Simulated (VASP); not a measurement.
Write the native input for VASP 6.6.1 that does the following.

```
Task                   : single point
Functional             : PBE
Potentials or basis    : VASP PAW PBE potentials, release 64 (Co)
Cutoff                 : 520 eV
k mesh                 : 11 × 11 × 15
Occupations            : fermi-dirac, width 0.1 eV
Spin                   : no spin polarisation
Dipole correction      : no
Further INCAR settings : ALGO = Normal; EDIFF = 1e-06; NBANDS = 20
```

The structure of Co lies in POSCAR:

```
Co
1.0
    4.0111772276      0.0000000000      0.0000000000
   -2.0055886138      3.4737813782      0.0000000000
    0.0000000000      0.0000000000      2.4586829152
Co
3
Direct
    0.0000000000      0.0000000000      0.0000000000
    0.3333333333      0.6666666667      0.5000000000
    0.6666666667      0.3333333333      0.5000000000
```

This isn't the form of Co at room conditions, which is hcp.

The input as run:

INCAR

```
SYSTEM = Co
  PREC = Accurate
  ENCUT = 520
  EDIFF = 1E-6
  ISMEAR = -1
  SIGMA = 0.1
  LREAL = .FALSE.
  LASPH = .TRUE.
  NELM = 60
  ALGO = Normal
  ISIF = 2
  LWAVE = .FALSE.
  LCHARG = .FALSE.
  GGA = PE
  NBANDS = 20
```

KPOINTS

```
Automatic mesh
0
G
  11 11 15
  0 0 0
```

Potentials or basis: VASP PAW PBE potentials, release 64 (Co).

The run is started by

```sh
$ cat potpaw_PBE.64/Co/POTCAR > POTCAR
$ mpirun -np 1 vasp_std > vasp.out
```

It gave:

```
Pressure               : -15.4 GPa
Band gap on the k mesh : zero (an odd number of electrons rules out a gap without spin polarisation)
```

Caveat: the cell stands under tension; the run has no spin polarisation.

Wall time 110 s on 1 thread of AMD EPYC 7R43 64-Core Processor (Zen 3), on a shared host, peak memory 0.15 GiB.
